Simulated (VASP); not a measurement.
A run of VASP 6.6.1 is set up as follows.

Contents of INCAR:

```
  PREC = Accurate
  ENCUT = 520
  EDIFF = 1E-6
  ISMEAR = -1
  SIGMA = 0.02
  LREAL = F
  LASPH = T
  NELM = 60
  ALGO = Normal
  ISIF = 2
  LWAVE = F
  LCHARG = F
  LDIPOL = T
  IDIPOL = 3
  DIPOL = 0.5 0.5 0.500
  GGA = PS
  IBRION = 2
  NSW = 32
  EDIFFG = -0.01
```

The input KPOINTS:

```
Automatic mesh
0
Gamma
  7 7 1
```

File POSCAR:

```
Si
1.0
    3.8424174389      0.0000000000      0.0000000000
    0.0000000000      3.8424174389      0.0000000000
    0.0000000000      0.0000000000     17.3585000000
Si
2
Direct
    0.7500000000      0.0000000000      0.4662267901
    0.2500000000      0.0000000000      0.5337732099
```

Potentials or basis: VASP PAW PBE potentials, release 64 (Si).

Run with:

```console
$ cat potpaw_PBE.64/Si/POTCAR > POTCAR
$ mpirun -np 1 vasp_std > vasp.out
```

(1) What does it give for the energy gained by relaxing?

(2) Estimate the band gap on the k mesh.

Results:

(1) 0.0 meV/atom.

(2) zero (bands 4 and 5 overlap by 0.51 eV).

The PBEsol relaxation behind this (2 atoms in its input) took 54 s of wall time on one MPI rank of Intel Xeon Platinum 8488C (Sapphire Rapids). The host was shared, so the time is rough.
